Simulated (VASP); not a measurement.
A run of VASP 6.6.1:

File INCAR:

```
PREC = Accurate ; ENCUT = 520
EDIFF = 1E-6 ; ISMEAR = 0
SIGMA = 0.15 ; LREAL = F
LASPH = T ; NELM = 60
ALGO = Fast ; ISIF = 2
LWAVE = F ; LCHARG = F
GGA = PS ; IVDW = 12
NBANDS = 30
```

The input KPOINTS:

```
regular mesh
0
Gamma
  10 10 10
```

Contents of POSCAR:

```
In3Se
1.0
    4.7405695572      0.0000000000      0.0000000000
    0.0000000000      4.7405695572      0.0000000000
    0.0000000000      0.0000000000      4.5542651736
In Se
3 1
Direct
    0.0000000000      0.5000000000      0.5000000000
    0.5000000000      0.0000000000      0.5000000000
    0.5000000000      0.5000000000      0.0000000000
    0.0000000000      0.0000000000      0.0000000000
```

Potentials or basis: VASP PAW PBE potentials, release 64 (In_d, Se).

Launch:

```sh
$ cat potpaw_PBE.64/In_d/POTCAR potpaw_PBE.64/Se/POTCAR > POTCAR
$ mpirun -np 1 vasp_std > vasp.out
```

Hardware: 1 thread of Oxide Virtual Turin-like Processor, with other jobs on the host.

Question: How long does it take, and how much memory?

Answer: It took 8.8 min on 1 thread of Oxide Virtual Turin-like Processor, with other jobs on the host, peak memory 0.41 GiB. Counts: scf iterations 15, k points 126.
